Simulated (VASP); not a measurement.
# Ba4Li7Mg8Si8 (a cell with a defect) in VASP: single point with PBE+D3(BJ)

Aim: the single point of Ba4Li7Mg8Si8 (a cell with a defect) with PBE+D3(BJ).

All numbers are computed with VASP 6.6.1; they aren't measurements. Logs are shortened: lines on timing, memory, paths and dates and some standing lists are left out, and cuts for length are marked.

## Step 1: The cell of the first run

The cell holds a defect, 27 atoms: a = 10.200 Å, b = 10.200 Å, c = 10.200 Å, α = 53.37°, β = 53.37°, γ = 53.37°.

## Step 2: Single point, PBE+D3(BJ)

The input, INCAR:

```
ALGO = Normal
EDIFF = 1E-6
ENCUT = 650
GGA = PE
GGA_COMPAT = F
ISIF = 2
ISMEAR = -1
IVDW = 12
LASPH = T
LCHARG = F
LREAL = F
LWAVE = F
NBANDS = 74
NELECT = 110.0
NELM = 120
PREC = Accurate
SIGMA = 0.05
```

The input, KPOINTS:

```
k-points
0
Gamma
  1 1 1
```

The input, POSCAR:

```
Ba4Li7Mg8Si8
1.0
   -4.5807020000     -2.6446700000      8.7212710000
    4.5807020000     -2.6446700000      8.7212710000
    0.0000000000      5.2893390000      8.7212710000
Ba Li Mg Si
4 7 8 8
Direct
    0.0106371438      0.0169025590     -0.0038504951
    0.5040435415      0.5216827592     -0.0383587485
    0.4651017794      0.0202791300      0.5185094640
    0.0024418316      0.5145467448      0.4599561832
    0.4256565547      0.4132567086      0.4016283963
    0.0523398358      0.1245776719      0.5655316147
    0.9054234276      0.9744084871      0.4254284080
    0.0103898247      0.5705878031      0.0861155057
    0.9205973762      0.4426138706      0.8605127953
    0.5849637024      0.0849966668      0.1288108192
    0.4391718238      0.9075934762      0.9819090412
    0.8300569967      0.8734782889      0.8877269284
    0.1167230851      0.2102895297      0.1152394377
    0.3591656463      0.4359224403      0.7980856606
    0.6415447206      0.6303019023      0.1821616289
    0.3273613579      0.8887163642      0.3752499640
    0.5842855836      0.1181343256      0.6936724723
    0.8059984841      0.3601279604      0.4532361461
    0.1065591481      0.6750746289      0.6279543438
    0.7126127675      0.8019877148      0.6893901975
    0.2327622056      0.3185350850      0.2316734484
    0.2447081889      0.2525890771      0.7311475329
    0.7237575818      0.7523994799      0.2656188791
    0.2943173146      0.7258668893      0.2706482906
    0.7767366373      0.1866305793      0.8141259951
    0.7758508815      0.2556249424      0.2283864141
    0.1875451999      0.8074720146      0.7130365773
```

Potentials or basis: VASP PAW PBE potentials, release 64 (Ba_sv, Li_sv, Mg, Si).

Started as:

```
$ cat potpaw_PBE.64/Ba_sv/POTCAR potpaw_PBE.64/Li_sv/POTCAR potpaw_PBE.64/Mg/POTCAR potpaw_PBE.64/Si/POTCAR > POTCAR
$ mpirun -np 1 vasp_gam > vasp.out
```

OUTCAR:

```text
EDIFF = 1E-6
   ENCUT = 650
   GGA = PE
   ISIF = 2
   ISMEAR = -1
   IVDW = 12
   LASPH = T
   LREAL = F
   NELECT = 110.0
   NELM = 120
   PREC = Accurate
 IVDW          = 12

 ion  position               nearest neighbor table
   1  0.011  0.017  0.996-  25 2.94  22 3.19  26 3.23   9 3.35  10 3.42  27 3.56   7 3.63   6 3.64
                            13 3.68  12 3.79  23 3.79  24 3.81   3 4.27   4 4.44   2 4.54   2 4.65
   2  0.504  0.522  0.962-  21 3.24  20 3.34   9 3.38  25 3.39  10 3.41  14 3.46   5 3.59  24 3.65
                            26 3.70  27 3.88  15 4.10   3 4.33   1 4.54   4 4.58   4 4.58   1 4.65
   3  0.465  0.020  0.519-  20 2.88  22 3.05  10 3.12   5 3.26  17 3.44   6 3.46  27 3.49  21 3.53
                            23 3.57  16 3.60  26 3.74   1 4.27   2 4.33   4 4.41
   4  0.002  0.515  0.460-  21 2.89   6 3.22  18 3.25  23 3.26   9 3.32   8 3.46  22 3.52  20 3.52
                             5 3.52  24 3.62  19 3.79  25 3.79   3 4.41   1 4.44   2 4.58   2 4.58
   5  0.426  0.413  0.402-  24 2.39  22 2.65  26 2.73  15 2.96  17 3.13   3 3.26   4 3.52   2 3.59

   6  0.052  0.125  0.566-  27 2.44  25 2.45  18 2.52  21 2.78  16 2.91   4 3.22   3 3.46   1 3.64

   7  0.905  0.974  0.425-  26 2.40  20 2.52  19 2.80  17 2.95  13 3.07   1 3.63
   8  0.010  0.571  0.086-  21 2.54  23 2.56  12 2.69  15 3.01  13 3.02  18 3.07  14 3.11   4 3.46

   9  0.921  0.443  0.861-  22 2.57  26 2.85  19 2.85  13 3.09   4 3.32   1 3.35   2 3.38
  10  0.585  0.085  0.129-  25 2.48  23 2.54  21 2.82  12 3.08  16 3.10   3 3.12   2 3.41   1 3.42

  11  0.439  0.908  0.982-  24 2.42  17 2.55  15 2.76  20 2.86  13 3.12
  12  0.830  0.873  0.888-  25 2.57   8 2.69  27 2.77  23 2.91  15 2.96  17 3.00  10 3.08  19 3.12
                             1 3.79
  13  0.117  0.210  0.115-  26 2.75  21 2.97   8 3.02   7 3.07   9 3.09  11 3.12  22 3.13  14 3.20
                            16 3.23  18 3.43   1 3.68
  14  0.359  0.436  0.798-  27 2.86  19 2.90  17 3.04   8 3.11  13 3.20  22 3.23  21 3.37   2 3.46

  15  0.642  0.630  0.182-  23 2.52  24 2.72  11 2.76  12 2.96   5 2.96  18 3.00   8 3.01  26 3.01
                            16 3.11   2 4.10
  16  0.327  0.889  0.375-  27 2.59  24 2.69   6 2.91  19 2.95  23 3.05  10 3.10  15 3.11  13 3.23
                            21 3.36   3 3.60
  17  0.584  0.118  0.694-  11 2.55  20 2.68  22 2.72   7 2.95  12 3.00  14 3.04   5 3.13  18 3.17
                            25 3.37   3 3.44
  18  0.806  0.360  0.453-   6 2.52  25 2.88  15 3.00  23 3.02   8 3.07  17 3.17   4 3.25  26 3.26
                            21 3.38  13 3.43
  19  0.107  0.675  0.628-  27 2.62  24 2.80   7 2.80   9 2.85  14 2.90  16 2.95  12 3.12  20 3.16
                            22 3.28   4 3.79
  20  0.713  0.802  0.689-   7 2.52  17 2.68  11 2.86   3 2.88  19 3.16   2 3.34   4 3.52
  21  0.233  0.319  0.232-   8 2.54   6 2.78  10 2.82   4 2.89  13 2.97   2 3.24  16 3.36  14 3.37
                            18 3.38   3 3.53
  22  0.245  0.253  0.731-   9 2.57   5 2.65  17 2.72   3 3.05  13 3.13   1 3.19  14 3.23  19 3.28
                             4 3.52
  23  0.724  0.752  0.266-  15 2.52  10 2.54   8 2.56  12 2.91  18 3.02  16 3.05   4 3.26   3 3.57
                             1 3.79
  24  0.294  0.726  0.271-   5 2.39  11 2.42  16 2.69  15 2.72  19 2.80   4 3.62   2 3.65   1 3.81

  25  0.777  0.187  0.814-   6 2.45  10 2.48  12 2.57  18 2.88   1 2.94  17 3.37   2 3.39   4 3.79

  26  0.776  0.256  0.228-   7 2.40   5 2.73  13 2.75   9 2.85  15 3.01   1 3.23  18 3.26   2 3.70
                             3 3.74
  27  0.188  0.807  0.713-   6 2.44  16 2.59  19 2.62  12 2.77  14 2.86   3 3.49   1 3.56   2 3.88

  LATTYP: Found a trigonal (rhomboedric) cell.
 ALAT       =    10.1998861796
 COS(alpha) =     0.5966301226

  Lattice vectors:

 A1 = (  -4.5807020000,  -2.6446700000,   8.7212710000)
 A2 = (   4.5807020000,  -2.6446700000,   8.7212710000)
 A3 = (   0.0000000000,   5.2893390000,   8.7212710000)

Analysis of symmetry for initial positions (statically):
=====================================================================
 Subroutine PRICEL returns:
 Original cell was already a primitive cell.

 Routine SETGRP: Setting up the symmetry group for a
 trigonal (rhombohedral) supercell.

 Subroutine GETGRP returns: Found  1 space group operations
 (whereof  1 operations were pure point group operations)
 out of a pool of 12 trial point group operations.

The static configuration has the point symmetry C_1 .

Analysis of symmetry for dynamics (positions and initial velocities):
=====================================================================
 Subroutine PRICEL returns:
 Original cell was already a primitive cell.

 Routine SETGRP: Setting up the symmetry group for a
 trigonal (rhombohedral) supercell.

 Subroutine GETGRP returns: Found  1 space group operations
 (whereof  1 operations were pure point group operations)
 out of a pool of 12 trial point group operations.

The dynamic configuration has the point symmetry C_1 .

 Subroutine INISYM returns: Found  1 space group operations
 (whereof  1 operations are pure point group operations),
 and found     1 'primitive' translations

----------------------------------------------------------------------------------------

                                     Primitive cell

  volume of cell :     633.9201

  direct lattice vectors                    reciprocal lattice vectors
    -4.580702000 -2.644670000  8.721271000    -0.109153575 -0.063019843  0.038220726
     4.580702000 -2.644670000  8.721271000     0.109153575 -0.063019843  0.038220726
     0.000000000  5.289339000  8.721271000     0.000000000  0.126039686  0.038220734

  length of vectors
    10.199886180 10.199886180 10.199886024     0.131707355  0.131707355  0.131707353

  position of ions in fractional coordinates (direct lattice)
     0.010637144  0.016902559  0.996149505
     0.504043542  0.521682759  0.961641251
     0.465101779  0.020279130  0.518509464
     0.002441832  0.514546745  0.459956183
     0.425656555  0.413256709  0.401628396
     0.052339836  0.124577672  0.565531615
[... 19 lines left out ...]
     0.775850881  0.255624942  0.228386414
     0.187545200  0.807472015  0.713036577

  ion indices of the primitive-cell ions
   primitive index   ion index
                 1           1
                 2           2
                 3           3
                 4           4
                 5           5
                 6           6
[... 19 lines left out ...]
                26          26
                27          27

----------------------------------------------------------------------------------------

 KPOINTS: k-points

Automatic generation of k-mesh.
 Grid dimensions read from file:
 generate k-points for:    1    1    1

 Generating k-lattice:

  Cartesian coordinates                     Fractional coordinates (reciprocal lattice)
    -0.109153575 -0.063019843  0.038220726     1.000000000  0.000000000 -0.000000000
     0.109153575 -0.063019843  0.038220726     0.000000000  1.000000000 -0.000000000
     0.000000000  0.126039686  0.038220734     0.000000000  0.000000000  1.000000000

  Length of vectors
     0.131707355  0.131707355  0.131707353

  Shift w.r.t. Gamma in fractional coordinates (k-lattice)
     0.000000000  0.000000000  0.000000000

 Subroutine IBZKPT returns following result:
 ===========================================

 Found      1 irreducible k-points:

 Following reciprocal coordinates:
            Coordinates               Weight
  0.000000  0.000000  0.000000      1.000000
   k-points           NKPTS =      1   k-points in BZ     NKDIM =      1   number of bands    NBANDS=     74
   number of dos      NEDOS =    301   number of ions     NIONS =     27
   total plane-waves  NPLWV = 729000
   dimension x,y,z NGX =    90 NGY =   90 NGZ =   90
   dimension x,y,z NGXF=   180 NGYF=  180 NGZF=  180
   ions per type =               4   7   8   8
   NGX,Y,Z   is equivalent  to a cutoff of  14.67, 14.67, 14.67 a.u.
   NGXF,Y,Z  is equivalent  to a cutoff of  29.34, 29.34, 29.34 a.u.
 SYSTEM =  unknown system
   PREC   = accura    normal or accurate (medium, high low for compatibility)
   ISTART =      0    job   : 0-new  1-cont  2-samecut
   ICHARG =      2    charge: 1-file 2-atom 10-const
   ISPIN  =      1    spin polarized calculation?
   LNONCOLLINEAR =      F non collinear calculations
   LSORBIT =      F    spin-orbit coupling
   LASPH  =      T    aspherical Exc in radial PAW
   ENCUT  =  650.0 eV  47.77 Ry    6.91 a.u.  21.20 21.20 21.20*2*pi/ulx,y,z
   NELM   =    120;   NELMIN=  2; NELMDL= -5     # of ELM steps
   EDIFF  = 0.1E-05   stopping-criterion for ELM
   LREAL  =      F    real-space projection
   EDIFFG = 0.1E-04   stopping-criterion for IOM
   NSW    =      0    number of steps for IOM
   IBRION =     -1    ionic relax: 0-MD 1-quasi-New 2-CG
   NFREE  =      0    steps in history (QN), initial steepest desc. (CG)
   ISIF   =      2    stress and relaxation
   ISYM   =      2    0-nonsym 1-usesym 2-fastsym
   POTIM  = 0.5000    time-step for ionic-motion
   TEBEG  =    0.0;   TEEND  =   0.0 temperature during run
   PSTRESS=    0.0 pullay stress
   NELECT =     110.0000    total number of electrons
   NUPDOWN=      -1.0000    fix difference up-down
   EMIN   =  10.00;   EMAX   =-10.00  energy-range for DOS
   EFERMI =   0.00;   METHOD = LEGACY
   ISMEAR =    -1;   SIGMA  =   0.05  broadening in eV -4-tet -1-fermi 0-gaus
   EFERMI_NEDOS =   21; number of points for ismear=-14 and -15
   IALGO  =     38    algorithm
   IMIX   =      4    mixing-type and parameters
     AMIX     =   0.40;   BMIX     =  1.00
     AMIX_MAG =   1.60;   BMIX_MAG =  1.00
  volume/ion in A,a.u.               =      23.48       158.44
  Fermi-wavevector in a.u.,A,eV,Ry     =   0.913119  1.725545 11.344361  0.833787
  Thomas-Fermi vector in A             =   2.037594
   LORBIT       =      0    0 simple, 1 ext, 2 COOP (PROOUT), +10 PAW based schemes
   GGA     = PE    functional components
   LHFCALC =     F    Hartree Fock is set to
   AEXX    =    0.0000 exact exchange contribution
   IVDW    =    12    specifies the selected vdW correction
   LEPSILON=     F    determine dielectric tensor
   LRPA    =     F    only Hartree local field effects (RPA)
 non-spin polarized calculation
  energy-cutoff  :      650.00
  volume of cell :      633.92
 maximum number of plane-waves:     11923
 NGX is ok and might be reduce to    90
   NGX = 43   NGY = 43   NGZ = 43

 number of electron     110.0000003 magnetization

 Free energy of the ion-electron system (eV)
  ---------------------------------------------------
  ext. energy  EPLUGINS =         0.00000000
  ---------------------------------------------------
  free energy    TOTEN  =       -71.35154124 eV

  energy without entropy =      -71.27105043  energy(sigma->0) =      -71.31129584

 E-fermi :   3.0041     XC(G=0):  -8.6145

 val. band max:        2.9004934231   @ k =   0.0000   0.0000   0.0000
 cond. band min:       3.1141549881   @ k =   0.0000   0.0000   0.0000
 fundamental gap:      0.2136615650
 Fermi energy:         3.0040986146

 k-point     1 :       0.0000    0.0000    0.0000
  band No.  band energies     occupation
      1     -43.4114      2.00000
      2     -43.3650      2.00000
      3     -43.1964      2.00000
      4     -43.1708      2.00000
      5     -43.0592      2.00000
      6     -43.0051      2.00000
[... 59 lines left out ...]
     66       4.9166      0.00000
     67       5.0474      0.00000
 [bands above 67 left out]

------------------------ aborting loop because EDIFF is reached ----------------------------------------

 Edisp (eV)   -7.20912

 E8    (eV) :    -3.2991

  FORCE on cell =-STRESS in cart. coord.  units (eV):
  Direction    XX          YY          ZZ          XY          YZ          ZX
  --------------------------------------------------------------------------------------
  -------------------------------------------------------------------------------------
  Total       1.51833    -0.26877     6.10182    -5.05240     0.66073     0.25344
  in kB       3.83744    -0.67930    15.42182   -12.76949     1.66993     0.64054
  external pressure =        6.19 kB  Pullay stress =        0.00 kB

 VOLUME and BASIS-vectors are now :
 -----------------------------------------------------------------------------
  energy-cutoff  :      650.00
  volume of cell :      633.92
      direct lattice vectors                 reciprocal lattice vectors
    -4.580702000 -2.644670000  8.721271000    -0.109153575 -0.063019843  0.038220726
     4.580702000 -2.644670000  8.721271000     0.109153575 -0.063019843  0.038220726
     0.000000000  5.289339000  8.721271000     0.000000000  0.126039686  0.038220734

 POSITION                                       TOTAL-FORCE (eV/Angst)
 -----------------------------------------------------------------------------------
      0.02870      5.19614      8.92787        -0.726628      0.452156     -0.009163
      0.08080      2.37374     17.33237         0.256818      0.292879      0.485695
     -2.03760      1.45890      8.75520        -0.255800     -0.662558     -0.574032
      2.34580      1.06560      8.52020         1.009621      0.668625      1.526168
     -0.05680     -0.09430     10.81910        -0.324124      0.172393      0.375066
      0.33090      2.52340      6.47510        -0.731904     -0.181846     -0.072769
[... 19 lines left out ...]
     -2.38300     -1.51990     10.98760         0.822836     -0.245629      0.052304
      2.83970      1.14000     14.89640        -0.272993      1.104209      0.360186
 -----------------------------------------------------------------------------------
    total drift:                                0.000024     -0.000437      0.000437

  FREE ENERGIE OF THE ION-ELECTRON SYSTEM (eV)
  ---------------------------------------------------
  free  energy   TOTEN  =       -78.5606599165 eV

  energy  without entropy=      -78.4801691046  energy(sigma->0) =      -78.52041451
```

It took 6.5 min on 1 thread of Intel Xeon 8481C, shared host; peak memory 1.3 GiB.

What came out:

* Free energy: -78.5607 eV
* Largest force: 1.948 eV/Å
* Dispersion energy per atom: -0.267 eV

Forces on the atoms (eV/Å):
```
Ba  -0.727  0.452 -0.009
Ba   0.257  0.293  0.486
Ba  -0.256 -0.663 -0.574
Ba   1.010  0.669  1.526
Li  -0.324  0.172  0.375
Li  -0.732 -0.182 -0.073
Li  -0.344 -0.118  0.046
Li  -0.277 -0.375  0.251
Li   0.345  0.458  0.428
Li   0.223 -0.116 -0.569
Li   0.288 -0.294 -0.404
Mg  -0.209 -0.111 -0.067
Mg   0.029 -0.030 -0.047
Mg  -0.199  0.457 -0.105
Mg  -0.413  0.311 -1.137
Mg  -0.496 -0.539  0.037
Mg   0.151 -0.978  0.179
Mg   0.456 -0.414 -0.854
Mg  -0.122 -0.056 -0.754
Si  -1.249  0.647  1.056
Si  -0.679 -0.156 -1.278
Si   0.392  0.042  0.744
Si   0.119  0.136  0.402
Si   0.808  0.357  0.073
Si   1.399 -0.823 -0.146
Si   0.823 -0.246  0.052
Si  -0.273  1.104  0.360
```

Caveat: the k points lie up to 0.83 Å⁻¹ apart, too coarse for converged energies, forces and pressures; the cell carries a net charge on a neutralising background, which shifts energy and pressure; the cell is charged against a uniform background, so pressure and absolute levels hang on convention; spin-orbit coupling is left out, which moves the levels of the heavy elements.
